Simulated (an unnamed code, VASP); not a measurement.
## B3Pd: VASP beside the unnamed code

INCAR

```
  ALGO = Normal
  EDIFF = 1E-7
  EDIFFG = -0.08
  ENCUT = 500
  GGA = PE
  GGA_COMPAT = F
  IBRION = 2
  ISIF = 3
  ISMEAR = 0
  LASPH = T
  LCHARG = F
  LREAL = F
  LWAVE = F
  NELM = 120
  NELMIN = 4
  NSW = 36
  PREC = Accurate
  SIGMA = 0.2
```

The input KPOINTS:

```
k-points
0
Gamma
  6 6 6
```

File POSCAR:

```
B3Pd
1.0
    2.2352486800      1.2905214200      2.3743271100
   -2.2352486800      1.2905214200      2.3743271100
    0.0000000000     -2.5810428500      2.3743271100
B Pd
3 1
Direct
    0.2828261300      0.2828261300      0.2828261300
    0.7171738700      0.7171738700      0.7171738700
    0.5000000000      0.5000000000      0.5000000000
    0.0000000000      0.0000000000      0.0000000000
```

Input for the unnamed code:

```yaml
crystal:
  lattice:
    - [2.23524868, 1.29052142, 2.37432711]
    - [-2.23524868, 1.29052142, 2.37432711]
    - [0.0, -2.58104285, 2.37432711]
  atoms:
    - { symbol: B, position: [0.28282613, 0.28282613, 0.28282613] }
    - { symbol: B, position: [0.71717387, 0.71717387, 0.71717387] }
    - { symbol: B, position: [0.5, 0.5, 0.5] }
    - { symbol: Pd, position: [0.0, 0.0, 0.0] }
basis:
  ecutwfc: 420
kpoints:
  mp_grid: { grid: [6, 6, 6] }
hamiltonian:
  xc: pbe
scf:
  occupations: { method: gaussian, width: 0.2 }
  lower_state_search: "off"
output:
  forces: true
  stress: true
  eigenvalues: true
relax:
  adjacent_minimum: "off"
  f_tol: 0.08
  max_steps: 16
  cell: { stress_tol: 0.8 }
```

Alike in both runs: task relaxation of cell and atoms; functional PBE; k mesh 6 × 6 × 6; occupations gaussian, width 0.2 eV; no spin polarisation.

|  | VASP | unnamed code |
| --- | --- | --- |
| version | VASP 6.6.1 | unnamed code |
| potentials or method | VASP PAW PBE potentials, release 64 (B, Pd) | scalar-relativistic, plane waves, PAW |
| plane-wave cutoff (eV) | 500 | 420 |
| valence electrons in the cell | 19 | 27 |

|  | VASP | unnamed code | unnamed code less VASP |
| --- | --- | --- | --- |
| gap on the k mesh at the Fermi level, each at its own relaxed structure (eV) | none | none | - |
| relaxed volume (Å³/atom) | 9.49 | 9.47 | -0.021 |
| relaxed length of the cell vector where the two differ most in proportion (Å) | 3.487 | 3.486 | -0.0009 |

A gap of «none» marks a metal or a gap that the smearing closes. VASP's potentials hold 19 valence electrons a cell and the unnamed code's 27, so a difference there can come from the potentials and not from the codes.

How long it took:

|  | VASP | unnamed code |
| --- | --- | --- |
| wall time | not given | 7.3 s |
| run on | 1 core | 1 thread |
| processor | Intel Xeon 8481C | Arm Neoverse V2 |
| launch command | `mpirun -np 1 vasp_std > vasp.out` | `dft run input.yaml --threads 1 --pin off --max-ram 2560MiB --backend cpu --events-out ev --progress --plain --runs-dir out` |

Each run was timed once on a shared host, so it is rough. The unnamed code's time covers its whole relaxation, of 5 steps. The unnamed code was a development build.
